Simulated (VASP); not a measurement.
# CsB (Pm-3m) in VASP: a series of runs, part 2 of 2

VASP 6.6.1. Earlier steps stand in the parts before.

### Step 4. Relaxation of cell and atoms, PBE

This run uses another cell than the first one, of 20.67 Å³/atom.

INCAR reads:

```
  PREC = Accurate
  ENCUT = 500
  EDIFF = 1E-7
  ISMEAR = 0
  SIGMA = 0.1
  LREAL = False
  LASPH = True
  NELM = 120
  ALGO = Normal
  ISIF = 3
  LWAVE = False
  LCHARG = False
  GGA = PE
  IBRION = 2
  NSW = 90
  EDIFFG = -0.04
  GGA_COMPAT = False
  NELMIN = 4
```

KPOINTS reads:

```
regular mesh
0
Gamma
  6 6 6
```

POSCAR reads:

```
CsB
1.0
    3.4579913900      0.0000000000      0.0000000000
    0.0000000000      3.4579913900      0.0000000000
    0.0000000000      0.0000000000      3.4579913900
Cs B
1 1
Direct
    0.5000000000      0.5000000000      0.5000000000
    0.0000000000      0.0000000000      0.0000000000
```

Started as:

```console
$ cat potpaw_PBE.64/Cs_sv/POTCAR potpaw_PBE.64/B/POTCAR > POTCAR
$ mpirun -np 1 vasp_std > vasp.out
```

Run time: 35 s. Hardware: 1 thread of Intel Xeon 8481C, shared host; peak memory 0.16 GiB.

The run converged. Its results:

```yaml
Free_energy: -3.5101 eV
Relaxed_volume: 32.96 Å³/atom
Relaxed_cell: a = 4.040 Å, b = 4.040 Å, c = 4.040 Å, α = 90.00°, β = 90.00°, γ = 90.00°
Space_group_after_relaxing_to_0.1_Å: Pm-3m (No. 221)
Energy_gained_by_relaxing: 362.6 meV/atom
Ionic_steps: 5
Pressure_after_relaxing: -0.1 GPa
Band_gap_on_the_k_mesh: zero (bands 6 and 7 overlap by 2.53 eV)
```

The path:
```
step  energy change (eV)  largest force (eV/Å)  pressure (GPa)  volume (Å³)
   1              0.0000                0.0000           14.73        41.35
   2             -0.6201                0.0000            3.53        53.80
   3             -0.7083                0.0000            1.15        60.18
   4             -0.6856                0.0000           -1.28        74.42
   5             -0.7252                0.0000           -0.11        65.92
```

Final structure:
```
CELL_PARAMETERS angstrom
4.03969 0.00000 0.00000
0.00000 4.03969 0.00000
0.00000 0.00000 4.03969
ATOMIC_POSITIONS crystal
Cs 0.50000 0.50000 0.50000
B 0.00000 0.00000 0.00000
```

Levels at points of the mesh, in eV from the Fermi level:
```
           k point  band 4  band 5  band 6  band 7  band 8  band 9
(0.00, 0.00, 0.00)   -8.35   -5.89    1.56    1.56    1.56    2.65
(0.50, 0.00, 0.00)   -8.21   -4.54   -1.13    1.00    1.00    3.63
(0.50, 0.50, 0.00)   -8.10   -5.24    0.45    0.45    1.63    3.37
(0.50, 0.50, 0.50)   -9.02   -4.58   -0.96   -0.96   -0.96    7.66
```

Caveat: the volume moved by over 15 % at a fixed basis, so the end points are rough; spin-orbit coupling is left out, which moves the levels of the heavy elements.

### Step 5. Single point, PBE

This run uses another cell than the first one, of 31.71 Å³/atom.

INCAR reads:

```
PREC = Accurate ; ENCUT = 500
EDIFF = 1E-6 ; ISMEAR = 0
SIGMA = 0.1 ; LREAL = False
LASPH = True ; NELM = 120
ALGO = Normal ; ISIF = 2
LWAVE = False ; LCHARG = False
GGA = PE ; NBANDS = 13
GGA_COMPAT = False
```

KPOINTS reads:

```
Automatic mesh
0
Gamma
  6 6 6
```

POSCAR reads:

```
CsB
1.0
    3.9878473333      0.0000000000      0.0000000000
    0.0000000000      3.9878473333      0.0000000000
    0.0000000000      0.0000000000      3.9878473333
Cs B
1 1
Direct
    0.5000000000      0.5000000000      0.5000000000
    0.0000000000      0.0000000000      0.0000000000
```

Potentials or basis: VASP PAW PBE potentials, release 64 (Cs_sv, B).

Started as:

```console
$ cat potpaw_PBE.64/Cs_sv/POTCAR potpaw_PBE.64/B/POTCAR > POTCAR
$ mpirun -np 1 vasp_std > vasp.out
```

OUTCAR:

```text
PREC = Accurate
   ENCUT = 500
   EDIFF = 1E-6
   ISMEAR = 0
   LREAL = False
   LASPH = True
   NELM = 120
   ISIF = 2
   GGA = PE

 ion  position               nearest neighbor table
   1  0.500  0.500  0.500-
   2  0.000  0.000  0.000-

  LATTYP: Found a simple cubic cell.
 ALAT       =     3.9878473333

  Lattice vectors:

 A1 = (   3.9878473333,   0.0000000000,   0.0000000000)
 A2 = (   0.0000000000,   3.9878473333,   0.0000000000)
[... 497 lines left out ...]
     13      10.8193      0.00000

------------------------ aborting loop because EDIFF is reached ----------------------------------------

  FORCE on cell =-STRESS in cart. coord.  units (eV):
  Direction    XX          YY          ZZ          XY          YZ          ZX
  --------------------------------------------------------------------------------------
  -------------------------------------------------------------------------------------
  Total        0.1570461      0.1570461      0.1570461      0.0000000      0.0000000     -0.0000000
  in kB        3.9675474      3.9675474      3.9675474      0.0000000      0.0000000     -0.0000000
  external PRESSURE =       3.9675474 kB  Pullay stress =       0.0000000 kB

 VOLUME and BASIS-vectors are now :
 -----------------------------------------------------------------------------
  energy-cutoff  :      500.00
  volume of cell :       63.42
      direct lattice vectors                 reciprocal lattice vectors
     3.987847333  0.000000000  0.000000000     0.250761856  0.000000000  0.000000000
     0.000000000  3.987847333  0.000000000     0.000000000  0.250761856  0.000000000
     0.000000000  0.000000000  3.987847333     0.000000000  0.000000000  0.250761856

 POSITION                                       TOTAL-FORCE (eV/Angst)
 -----------------------------------------------------------------------------------
      1.99392      1.99392      1.99392         0.000000      0.000000      0.000000
      0.00000      0.00000      0.00000         0.000000      0.000000      0.000000
 -----------------------------------------------------------------------------------
    total drift:                                0.000000      0.000000     -0.000000

  FREE ENERGIE OF THE ION-ELECTRON SYSTEM (eV)
  ---------------------------------------------------
  free  energy   TOTEN  =        -3.5120996645 eV

  energy  without entropy=       -3.4942985113  energy(sigma->0) =       -3.50319909
```

stdout:

```text
POSCAR found type information on POSCAR CsB
 POSCAR found :  2 types and       2 ions
 scaLAPACK will be used
 LDA part: xc-table for (Slater+PW92), standard interpolation
 POSCAR, INCAR and KPOINTS ok, starting setup
 FFT: planning ... GRIDC
 FFT: planning ... GRID_SOFT
 FFT: planning ... GRID
 WAVECAR not read
 entering main loop
```

Wall time 12 s (1 thread of Intel Xeon (Emerald Rapids), shared host); peak memory 0.17 GiB.

What came out:

```yaml
Free_energy: -3.5121 eV
Pressure: 0.4 GPa
Band_gap_on_the_k_mesh: zero (bands 6 and 7 overlap by 2.68 eV)
```

Caveat: spin-orbit coupling is left out, which moves the levels of the heavy elements.

### Step 6. Overview

| task | cell | k mesh | gap on the mesh (eV) | pressure (GPa) |
| --- | --- | --- | --- | --- |
| single point | a = 4.007 Å, 2 atoms | 14 × 14 × 14 | none | 0.1 |
| single point | a = 3.458 Å, 2 atoms | 6 × 6 × 6 | none | 14.7 |
| relaxation of cell and atoms | relaxed from a = 3.458 Å, 2 atoms | 6 × 6 × 6 | none | -0.1 |
| single point | a = 3.988 Å, 2 atoms | 6 × 6 × 6 | none | 0.4 |

Alike in all rows: level PBE; potentials or basis VASP PAW PBE potentials, release 64 (Cs_sv, B); no spin polarisation; cutoff (eV) 500; smearing gaussian 0.1 eV.

Caveats: spin-orbit coupling is left out, which moves the levels of the heavy elements; the cell stands under pressure (at least some runs); the volume moved by over 15 % at a fixed basis, so the end points are rough (at least some runs).

Absolute energies hang on the potentials; compare differences alone.
